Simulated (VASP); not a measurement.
# Si11C5 (an interface model) in VASP: further runs

Runs on Si11C5 (an interface model). Level: PBE. Tasks: single point.

Everything below comes from runs of VASP 6.6.1. Logs are shortened: lines on timing, memory, paths and dates and some standing lists are left out, and cuts for length are marked.

## 1. The cell of the first run

The cell holds layers of an interface, 48 atoms: a = 5.470 Å, b = 8.649 Å, c = 16.000 Å, α = 90.00°, β = 90.00°, γ = 108.43°.

## 2. Single point, PBE

INCAR

```
ALGO     = Normal         # electronic algorithm
EDIFF    = 1E-6           # SCF threshold, eV
ENCUT    = 520            # plane-wave cutoff, eV
GGA      = PE             # functional
ISIF     = 2              # what is computed and relaxed
ISMEAR   = 0              # smearing method
LASPH    = True           # aspherical terms in the spheres
LCHARG   = False          # write CHGCAR
LREAL    = Auto         
LUSENCCL = False        
LWAVE    = False          # write WAVECAR
NBANDS   = 126            # bands
NELM     = 60             # most SCF steps
PREC     = Accurate       # precision mode
SIGMA    = 0.05           # smearing width, eV
```

KPOINTS

```
k-points
0
Gamma
  5 4 2
```

POSCAR

```
Si11C5
1.0
    5.4700937548      0.0000000000      0.0000000000
   -2.7350468774      8.2051406323      0.0000000000
    0.0000000000      0.0000000000     15.9997495056
Si C
33 15
Direct
    0.4803895965      0.1312448527      0.0452149772
    0.0203174198      0.5030373757      0.0281408312
    0.5469850369      0.8713776966      0.0465862186
   -0.2777794821      0.3437852111      0.1252683069
    0.3236624540      0.6516235622      0.1249537727
    0.0124730034      0.0028041316      0.0717464242
   -0.1160234353      0.1586318443      0.1931055660
   -0.4746860377      0.4988554186      0.2051008863
    0.1365463820      0.8298698047      0.1852328892
   -0.8050305504      0.3304456107      0.2868461529
   -0.1396732832      0.6668933905      0.2876787210
   -0.5025049372     -0.0143859221      0.2655040828
   -0.6449318364      0.1509053080      0.3599790176
   -0.9722479228      0.4957983399      0.3799950435
   -0.3368784926      0.8275849363      0.3599742018
   -1.2670335070      0.2479376199      0.4401662220
   -0.5934856491      0.6494170219      0.4601248369
   -1.0457623437      0.0437301442      0.4349879673
   -1.0133190050      0.0065061201      0.5817159882
   -1.2275145650     -0.3934259544      0.5826728783
   -0.6163332227     -0.2023953204      0.5839741618
   -1.4003350090      0.2117937689      0.5821623145
   -0.8073048892     -0.5884789582      0.5871894321
   -1.0702244187      0.2043574040      0.7387819709
   -1.2695309009     -0.1965315241      0.7421082813
   -0.6713146216      0.0048942397      0.7391092822
   -1.4768781196      0.4035056509      0.7411545362
   -0.8761395946     -0.3979738138      0.7438833414
   -1.1468047703      0.3932959425      0.8913695346
   -1.3307255951      0.0043170720      0.8925208809
   -0.7468962257      0.2036148588      0.8998131688
   -1.5238503859      0.6009038523      0.9047756505
   -0.9228584536     -0.1975277373      0.9020072352
   -1.0692343803      0.2078333183      0.6213997310
   -1.2757356039     -0.1928824513      0.6236800383
   -0.6738054438      0.0058134088      0.6165395145
   -1.4781751873     -0.5946026280      0.6225593979
   -0.8887286351     -0.3960688750      0.6244655858
   -1.1438747168      0.3989971616      0.7757908287
   -1.3330691612      0.0051885739      0.7749543534
   -0.7410874649      0.2049714365      0.7792534398
   -1.5333488926     -0.3974450580      0.7824614344
   -0.9326339128     -0.1947945983      0.7810403981
   -1.1724860656      0.5939851643      0.9397744884
   -1.4151475405      0.1946150237      0.9316087763
   -0.8174624032      0.4066018919      0.9380499478
   -1.5748621432     -0.1913494431      0.9347319267
   -1.0000226622      0.0027481143      0.9372018424
```

Potentials or basis: VASP PAW PBE potentials, release 64 (Si, C).

Launch:

```
$ cat potpaw_PBE.64/Si/POTCAR potpaw_PBE.64/C/POTCAR > POTCAR
$ mpirun -np 1 vasp_std > vasp.out
```

OUTCAR:

```text
EDIFF = 1E-6
   ENCUT = 520
   GGA = PE
   ISIF = 2
   ISMEAR = 0
   LASPH = True
   LREAL = Auto
   NELM = 60
   PREC = Accurate

 ion  position               nearest neighbor table
   1  0.480  0.131  0.045-  45 1.93   4 2.29   3 2.39   6 2.48  31 2.80  30 2.99
   2  0.020  0.503  0.028-  46 2.01  44 2.06   5 2.34   4 2.36  29 2.44  32 3.08
   3  0.547  0.871  0.047-  47 1.93   5 2.28   1 2.39   6 2.47  30 2.71   9 3.10
   4  0.722  0.344  0.125-   1 2.29   7 2.33   8 2.35   2 2.36
   5  0.324  0.652  0.125-   3 2.28   9 2.31   2 2.34   8 2.35
   6  0.012  0.003  0.072-  48 2.15   3 2.47   1 2.48   9 2.58   7 2.58
   7  0.884  0.159  0.193-   4 2.33  10 2.40  12 2.46   6 2.58
   8  0.525  0.499  0.205-  10 2.33   4 2.35   5 2.35  11 2.35
   9  0.137  0.830  0.185-   5 2.31  11 2.37  12 2.38   6 2.58   3 3.10
  10  0.195  0.330  0.287-  13 2.33   8 2.33   7 2.40  14 2.44
  11  0.860  0.667  0.288-  15 2.32   8 2.35   9 2.37  14 2.46
  12  0.497  0.986  0.266-  13 2.37   9 2.38  15 2.40   7 2.46
  13  0.355  0.151  0.360-  10 2.33  16 2.35  12 2.37  18 2.41
  14  0.028  0.496  0.380-  10 2.44  16 2.44  17 2.44  11 2.46
  15  0.663  0.828  0.360-  11 2.32  17 2.35  18 2.36  12 2.40
  16  0.733  0.248  0.440-  13 2.35  22 2.38  14 2.44  18 2.44
  17  0.407  0.649  0.460-  15 2.35  21 2.38  14 2.44  23 2.87  20 2.91
  18  0.954  0.044  0.435-  15 2.36  19 2.38  13 2.41  16 2.44
  19  0.987  0.007  0.582-  36 1.94  34 1.97  35 1.98  18 2.38  24 3.11  26 3.14
  20  0.772  0.607  0.583-  35 1.95  37 1.95  38 1.98  17 2.91  21 3.08  23 3.09  25 3.12  27 3.14

  21  0.384  0.798  0.584-  35 1.95  38 1.97  36 1.99  17 2.38  20 3.08  26 3.13  28 3.15
  22  0.600  0.212  0.582-  34 1.93  37 1.96  36 2.01  16 2.38  24 3.10  27 3.14
  23  0.193  0.412  0.587-  37 1.90  38 1.95  34 1.96  17 2.87  27 3.07  20 3.09  24 3.09  28 3.09

  24  0.930  0.204  0.739-  34 1.88  41 1.91  39 1.94  40 1.95  29 3.04  30 3.08  23 3.09  22 3.10
                            19 3.11  31 3.13
  25  0.730  0.803  0.742-  35 1.90  43 1.94  40 1.96  42 1.98  30 3.05  20 3.12
  26  0.329  0.005  0.739-  40 1.94  36 1.96  43 1.98  41 1.99  30 3.08  21 3.13  19 3.14
  27  0.523  0.404  0.741-  37 1.90  39 1.92  42 1.96  41 1.96  29 3.02  23 3.07  22 3.14  20 3.14

  28  0.124  0.602  0.744-  38 1.91  39 1.97  43 1.97  42 1.97  29 3.05  23 3.09  33 3.12  21 3.15

  29  0.853  0.393  0.891-  39 1.85  46 1.92  44 1.95  45 1.98   2 2.44  27 3.02  24 3.04  28 3.05
                            31 3.12  32 3.14
  30  0.669  0.004  0.893-  40 1.88  47 1.92  45 1.95  48 1.95   3 2.71   1 2.99  25 3.05  26 3.08
                            24 3.08  31 3.11
  31  0.253  0.204  0.900-  45 1.91  41 1.93  48 1.94  46 2.01   1 2.80  30 3.11  29 3.12  24 3.13
[... 4 lines left out ...]
  35  0.724  0.807  0.624-  25 1.90  21 1.95  20 1.95  19 1.98
  36  0.326  0.006  0.617-  19 1.94  26 1.96  21 1.99  22 2.01
  37  0.522  0.405  0.623-  27 1.90  23 1.90  20 1.95  22 1.96
  38  0.111  0.604  0.624-  28 1.91  23 1.95  21 1.97  20 1.98
  39  0.856  0.399  0.776-  29 1.85  27 1.92  24 1.94  28 1.97
  40  0.667  0.005  0.775-  30 1.88  26 1.94  24 1.95  25 1.96
  41  0.259  0.205  0.779-  24 1.91  31 1.93  27 1.96  26 1.99
  42  0.467  0.603  0.782-  27 1.96  32 1.96  28 1.97  25 1.98
  43  0.067  0.805  0.781-  33 1.94  25 1.94  28 1.97  26 1.98
  44  0.828  0.594  0.940-  29 1.95  33 1.98  32 2.02   2 2.06
  45  0.585  0.195  0.932-  31 1.91   1 1.93  30 1.95  29 1.98
  46  0.183  0.407  0.938-  29 1.92  32 2.00   2 2.01  31 2.01
  47  0.425  0.809  0.935-  30 1.92   3 1.93  33 1.96  32 1.96
  48  1.000  0.003  0.937-  31 1.94  30 1.95  33 1.99   6 2.15

  LATTYP: Found a base centered orthorhombic cell.
 ALAT       =     5.4700937548
 B/A-ratio  =     3.0000000000
 C/A-ratio  =     2.9249497765

  Lattice vectors:

 A1 = (   2.7350468774,  -8.2051406323,   0.0000000000)
 A2 = (   2.7350468774,   8.2051406323,   0.0000000000)
 A3 = (   0.0000000000,   0.0000000000,  15.9997495056)

Analysis of symmetry for initial positions (statically):
=====================================================================
 Subroutine PRICEL returns:
 Original cell was already a primitive cell.

 Routine SETGRP: Setting up the symmetry group for a
 base centered orthorhombic supercell.

 Subroutine GETGRP returns: Found  1 space group operations
 (whereof  1 operations were pure point group operations)
 out of a pool of  8 trial point group operations.

The static configuration has the point symmetry C_1 .

Analysis of symmetry for dynamics (positions and initial velocities):
[... 170 lines left out ...]
 -----------------------------------------------------------------------------

 WARNING: IBZKPT: internal override: KBLOWUP is changed to .FALSE.
      ... skipping the blow-up phase ...

 Subroutine IBZKPT returns following result:
 ===========================================

 Found     22 irreducible k-points:

 Following reciprocal coordinates:
            Coordinates               Weight
  0.000000  0.000000  0.000000      1.000000
  0.200000  0.000000  0.000000      2.000000
  0.400000  0.000000  0.000000      2.000000
  0.000000  0.250000  0.000000      2.000000
  0.200000  0.250000  0.000000      2.000000
  0.400000  0.250000  0.000000      2.000000
[... 14 lines left out ...]
  0.200000  0.500000  0.500000      2.000000
  0.400000  0.500000  0.500000      2.000000
   k-points           NKPTS =     22   k-points in BZ     NKDIM =     22   number of bands    NBANDS=    126
   number of dos      NEDOS =    301   number of ions     NIONS =     48
   total plane-waves  NPLWV = 322560
   dimension x,y,z NGX =    42 NGY =   64 NGZ =  120
   dimension x,y,z NGXF=    84 NGYF=  128 NGZF=  240
   ions per type =              33  15
   NGX,Y,Z   is equivalent  to a cutoff of  12.76, 12.30, 12.47 a.u.
   NGXF,Y,Z  is equivalent  to a cutoff of  25.53, 24.60, 24.94 a.u.
 SYSTEM =  unknown system
   PREC   = accura    normal or accurate (medium, high low for compatibility)
   ISTART =      0    job   : 0-new  1-cont  2-samecut
   ICHARG =      2    charge: 1-file 2-atom 10-const
   ISPIN  =      1    spin polarized calculation?
   LNONCOLLINEAR =      F non collinear calculations
   LSORBIT =      F    spin-orbit coupling
   LASPH  =      T    aspherical Exc in radial PAW
   ENCUT  =  520.0 eV  38.22 Ry    6.18 a.u.  10.17 16.08 29.75*2*pi/ulx,y,z
   NELM   =     60;   NELMIN=  2; NELMDL= -5     # of ELM steps
   EDIFF  = 0.1E-05   stopping-criterion for ELM
   LREAL  =      T    real-space projection
   EDIFFG = 0.1E-04   stopping-criterion for IOM
   NSW    =      0    number of steps for IOM
   IBRION =     -1    ionic relax: 0-MD 1-quasi-New 2-CG
   NFREE  =      0    steps in history (QN), initial steepest desc. (CG)
   ISIF   =      2    stress and relaxation
   ISYM   =      2    0-nonsym 1-usesym 2-fastsym
   POTIM  = 0.5000    time-step for ionic-motion
   TEBEG  =    0.0;   TEEND  =   0.0 temperature during run
   PSTRESS=    0.0 pullay stress
   NELECT =     192.0000    total number of electrons
   NUPDOWN=      -1.0000    fix difference up-down
   EMIN   =  10.00;   EMAX   =-10.00  energy-range for DOS
   EFERMI =   0.00;   METHOD = LEGACY
   ISMEAR =     0;   SIGMA  =   0.05  broadening in eV -4-tet -1-fermi 0-gaus
   EFERMI_NEDOS =   21; number of points for ismear=-14 and -15
   IALGO  =     38    algorithm
   IMIX   =      4    mixing-type and parameters
     AMIX     =   0.40;   BMIX     =  1.00
     AMIX_MAG =   1.60;   BMIX_MAG =  1.00
  volume/ion in A,a.u.               =      14.96       100.96
  Fermi-wavevector in a.u.,A,eV,Ry     =   1.054655  1.993010 15.133733  1.112298
  Thomas-Fermi vector in A             =   2.189824
   LORBIT       =      0    0 simple, 1 ext, 2 COOP (PROOUT), +10 PAW based schemes
   GGA     = PE    functional components
   LHFCALC =     F    Hartree Fock is set to
   AEXX    =    0.0000 exact exchange contribution
   IVDW    =     0    specifies the selected vdW correction
   LEPSILON=     F    determine dielectric tensor
   LRPA    =     F    only Hartree local field effects (RPA)
 non-spin polarized calculation
 Gauss-broadening in eV      SIGMA  =   0.05
  energy-cutoff  :      520.00
  volume of cell :      718.11
 maximum number of plane-waves:     19400
 NGX is ok and might be reduce to    42

 number of electron     192.0000000 magnetization

 Free energy of the ion-electron system (eV)
  ---------------------------------------------------
  ext. energy  EPLUGINS =         0.00000000
  ---------------------------------------------------
  free energy    TOTEN  =      -311.35715869 eV

  energy without entropy =     -311.34991847  energy(sigma->0) =     -311.35353858

 E-fermi :   6.7121     XC(G=0): -10.0668

 val. band max:        6.7100426730   @ k =   0.4000   0.0000   0.5000
 cond. band min:       6.7498553347   @ k =   0.0000   0.2500   0.5000
 fundamental gap:      0.0398126617
 Fermi energy:         6.7120631195

 k-point     1 :       0.0000    0.0000    0.0000
  band No.  band energies     occupation
      1      -8.8538      2.00000
      2      -7.9886      2.00000
      3      -7.2294      2.00000
      4      -7.0802      2.00000
      5      -6.6562      2.00000
      6      -6.4815      2.00000
[... 2431 lines left out ...]
    107       9.0283      0.00000
    108       9.1336      0.00000
 [bands above 108 left out]

------------------------ aborting loop because EDIFF is reached ----------------------------------------

  FORCE on cell =-STRESS in cart. coord.  units (eV):
  Direction    XX          YY          ZZ          XY          YZ          ZX
  --------------------------------------------------------------------------------------
  -------------------------------------------------------------------------------------
  Total      -36.0706191    -55.9111726     -0.3386464      3.0682567      3.4372382     -1.6438672
  in kB      -80.4767069   -124.7427174     -0.7555497      6.8455491      7.6687790     -3.6676115
  external PRESSURE =     -68.6583247 kB  Pullay stress =       0.0000000 kB

 VOLUME and BASIS-vectors are now :
 -----------------------------------------------------------------------------
  energy-cutoff  :      520.00
  volume of cell :      718.11
      direct lattice vectors                 reciprocal lattice vectors
     5.470093755  0.000000000  0.000000000     0.182812223  0.060937408 -0.000000000
    -2.735046877  8.205140632  0.000000000     0.000000000  0.121874815  0.000000000
     0.000000000  0.000000000 15.999749506     0.000000000 -0.000000000  0.062500979

 POSITION                                       TOTAL-FORCE (eV/Angst)
 -----------------------------------------------------------------------------------
      2.26882      1.07688      0.72343        -0.002579     -0.002750      0.009438
     -1.26469      4.12749      0.45025        -0.002779     -0.004904      0.012227
      0.60880      7.14978      0.74537        -0.000007      0.000279      0.007071
      3.01035      2.82081      2.00426         0.000786     -0.004062     -0.001938
     -0.01176      5.34666      1.99923        -0.000728      0.000880     -0.003364
      0.06056      0.02301      1.14792         0.002695      0.000897      0.008628
[... 40 lines left out ...]
      0.11385      6.63509     14.95548         0.000311      0.002839      0.000691
      5.46245      0.02255     14.99499        -0.011055      0.001952      0.000800
 -----------------------------------------------------------------------------------
    total drift:                                0.006719      0.039096     -0.000660

  FREE ENERGIE OF THE ION-ELECTRON SYSTEM (eV)
  ---------------------------------------------------
  free  energy   TOTEN  =      -311.3571586900 eV

  energy  without entropy=     -311.3499184737  energy(sigma->0) =     -311.35353858
```

Run time: 8.4 min. Hardware: 1 × NVIDIA H100 80GB with 1 thread of AMD EPYC 7R13 (Zen 3), shared host; peak memory 2.3 GiB.

What came out:

- Free energy: -311.3572 eV
- Pressure: -6.9 GPa
- Largest force: 0.013 eV/Å
- Band gap on the k mesh: zero (bands 96 and 97 overlap by 0.11 eV)

Forces in eV/Å, atoms in the order of the input:
```
Si  -0.003 -0.003  0.009
Si  -0.003 -0.005  0.012
Si   0.000  0.000  0.007
Si   0.001 -0.004 -0.002
Si  -0.001  0.001 -0.003
Si   0.003  0.001  0.009
Si  -0.006  0.005  0.004
Si   0.000 -0.003 -0.002
Si   0.008 -0.006  0.000
Si   0.002  0.000 -0.001
Si  -0.008 -0.002 -0.002
Si   0.000 -0.001  0.001
Si   0.000  0.001  0.001
Si   0.003 -0.002 -0.001
Si   0.001 -0.001  0.003
Si  -0.002 -0.001 -0.001
Si  -0.004  0.005 -0.003
Si   0.000 -0.003 -0.001
Si  -0.004  0.000 -0.002
Si   0.001 -0.001  0.008
Si   0.001 -0.006  0.004
Si   0.002  0.001  0.002
Si  -0.003 -0.001  0.003
Si   0.001 -0.002 -0.010
Si   0.002  0.000 -0.006
Si   0.000 -0.001 -0.005
Si   0.001 -0.003 -0.008
Si   0.001 -0.001 -0.008
Si  -0.002 -0.002  0.007
Si  -0.003 -0.002  0.005
Si  -0.001  0.003  0.003
Si   0.001  0.002  0.002
Si   0.000  0.002  0.001
C    0.004  0.003  0.003
C   -0.004  0.008 -0.008
C    0.000  0.003 -0.004
C    0.005  0.000 -0.005
C    0.006  0.001 -0.006
C    0.005 -0.001  0.009
C    0.006 -0.004  0.005
C   -0.007  0.001 -0.002
C    0.005 -0.001 -0.002
C    0.000  0.000 -0.008
C   -0.002  0.009  0.002
C    0.004  0.006 -0.009
C    0.005  0.000 -0.002
C    0.000  0.003  0.001
C   -0.011  0.002  0.001
```

Stress tensor (GPa, compression positive):
```
 -8.05   0.68  -0.37
  0.68 -12.47   0.77
 -0.37   0.77  -0.08
```

(Continued in part 2 of 2.)

The gap in the log of VASP goes by the Fermi energy; the results here count the filled bands.